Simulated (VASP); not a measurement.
Set up this calculation in VASP 6.6.1, as the native input.

```yaml
Task: single point
Functional: LDA
Potentials_or_basis: VASP PAW LDA potentials, release 64 (Hf_pv, N)
Cutoff: 600 eV
k_mesh: 16 × 16 × 16
Occupations: fermi-dirac, width 0.15 eV
Spin: no spin polarisation
Dipole_correction: no
Further_INCAR_settings: ALGO = Normal; EDIFF = 1e-06; NBANDS = 14
```

The structure of HfN lies in POSCAR:

```
HfN
1.0
    0.0000000000      2.2201622231      2.2201622231
    2.2201622231      0.0000000000      2.2201622231
    2.2201622231      2.2201622231      0.0000000000
Hf N
1 1
Direct
    0.0000000000      0.0000000000      0.0000000000
    0.5000000000      0.5000000000      0.5000000000
```

One way to write it, as run:

INCAR

```
SYSTEM = HfN
PREC = Accurate
ENCUT = 600
EDIFF = 1E-6
ISMEAR = -1
SIGMA = 0.15
LREAL = .False.
LASPH = .True.
NELM = 120
ALGO = Normal
ISIF = 2
LWAVE = .False.
LCHARG = .False.
GGA = CA
NBANDS = 14
GGA_COMPAT = .False.
```

KPOINTS

```
Automatic mesh
0
Gamma
  16 16 16
  0 0 0
```

Potentials or basis: VASP PAW LDA potentials, release 64 (Hf_pv, N).

The run is started by

```sh
$ cat potpaw_LDA.64/Hf_pv/POTCAR potpaw_LDA.64/N/POTCAR > POTCAR
$ mpirun -np 1 vasp_std > vasp.out
```

It gave:

| Quantity | Value |
| --- | --- |
| Pressure | 4.8 GPa |
| Band gap on the k mesh | zero (an odd number of electrons rules out a gap without spin polarisation) |

Caveat: the cell stands under pressure; spin-orbit coupling is left out, which moves the levels of the heavy elements; an odd number of electrons without spin polarisation forces a metal; a magnetic or distorted state may lie lower.

It took 100 s on 1 thread of Intel(R) Xeon(R) Processor (Emerald Rapids), with other jobs on the host, peak memory 0.19 GiB.
